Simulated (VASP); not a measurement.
Crystal: Al4B3P.

```
CELL_PARAMETERS angstrom
3.22755 0.00000 0.00000
0.00000 3.24936 0.00000
0.00000 0.00000 8.73401
ATOMIC_POSITIONS crystal
Al 0.50000 0.50000 0.21200
Al 0.50000 0.50000 0.78800
Al 0.50000 0.00000 0.10600
Al 0.50000 0.00000 0.89400
B 0.00000 0.00000 0.31200
B 0.00000 0.00000 0.68800
B 0.00000 0.50000 0.00000
P 0.50000 0.50000 0.50000
```

The cell was generated, and may not be a known phase.

```yaml
Program: VASP 6.6.1
Task: relaxation of cell and atoms
Functional: PBE
Potentials_or_basis: VASP PAW PBE potentials, release 64 (Al, B, P)
Cutoff: 500 eV
k_mesh: 5 × 5 × 2
Occupations: gaussian, width 0.2 eV
Spin: no spin polarisation
```

At the start: pressure 53.7 GPa; volume 11.45 Å³/atom.

Problem. Where does the relaxation end?

Solution. Over 22 steps the energy falls by 2417.5 meV/atom and the volume is 13.21 Å³/atom (+15.4 %); space group Pmmm (No. 47, to 0.1 Å) before and after.

Step by step:
| step | energy change (eV) | largest force (eV/Å) | pressure (GPa) | volume (Å³) |
| --- | --- | --- | --- | --- |
| 1 | 0.0000 | 12.6793 | 53.74 | 91.60 |
| 2 | -11.9927 | 1.5021 | -12.49 | 146.32 |
| 3 | -12.9910 | 2.3979 | -7.27 | 125.95 |
| 4 | -12.9884 | 2.4138 | -6.87 | 125.23 |
| 5 | -14.3629 | 1.8647 | -4.85 | 116.94 |
| 6 | -14.9440 | 3.2890 | 5.50 | 105.55 |
| 7 | -15.9951 | 2.9373 | 6.23 | 104.43 |
| 8 | -17.5427 | 2.1654 | 13.94 | 98.92 |
| 9 | -18.1340 | 1.1220 | -4.33 | 112.10 |
| 10 | -18.2422 | 1.0781 | -0.20 | 108.18 |
| 11 | -18.4868 | 0.8729 | -1.07 | 108.18 |
| 12 | -18.8323 | 1.0841 | -2.08 | 107.98 |
| 13 | -18.3879 | 0.4224 | 1.34 | 106.78 |
| 14 | -18.8571 | 1.0375 | -2.00 | 107.80 |
| 15 | -19.1005 | 0.6718 | -0.45 | 105.87 |
| 16 | -19.2018 | 0.4946 | 1.67 | 104.11 |
| 17 | -19.2043 | 0.5100 | 2.13 | 103.79 |
| 18 | -19.3135 | 0.3491 | 0.65 | 105.40 |
| 19 | -19.3166 | 0.3448 | 0.46 | 105.69 |
| 20 | -19.3362 | 0.1711 | -0.52 | 106.31 |
| 21 | -19.3365 | 0.1476 | -0.64 | 106.39 |
| 22 | -19.3398 | 0.0444 | 0.07 | 105.71 |

Final structure:
```yaml
crystal:
  lattice:
    - [2.45870, 0.00000, 0.00000]
    - [0.00000, 3.32669, 0.00000]
    - [0.00000, 0.00000, 12.92394]
  atoms:
    - { symbol: Al, position: [0.50000, 0.50000, 0.31154] }
    - { symbol: Al, position: [0.50000, 0.50000, 0.68846] }
    - { symbol: Al, position: [0.50000, 0.00000, 0.10268] }
    - { symbol: Al, position: [0.50000, 0.00000, 0.89732] }
    - { symbol: B, position: [0.00000, 0.00000, 0.24768] }
    - { symbol: B, position: [0.00000, 0.00000, 0.75232] }
    - { symbol: B, position: [0.00000, 0.50000, 0.00000] }
    - { symbol: P, position: [0.50000, 0.50000, 0.50000] }
```

Caveat: the k points lie up to 0.51 Å⁻¹ apart in the final cell, too coarse for converged energies and pressures of a metal; the volume moved by over 15 % at a fixed basis, so the end points are rough; the relaxation stopped at a loose force limit of 0.08 eV/Å, so its end isn't a converged minimum.

The PBE cell relaxation behind this (8 atoms in its input) took 5.2 min (wall time) on one MPI rank of Intel Xeon (Emerald Rapids). The command was `mpirun -np 1 vasp_std > vasp.out`. The host was shared with other jobs.
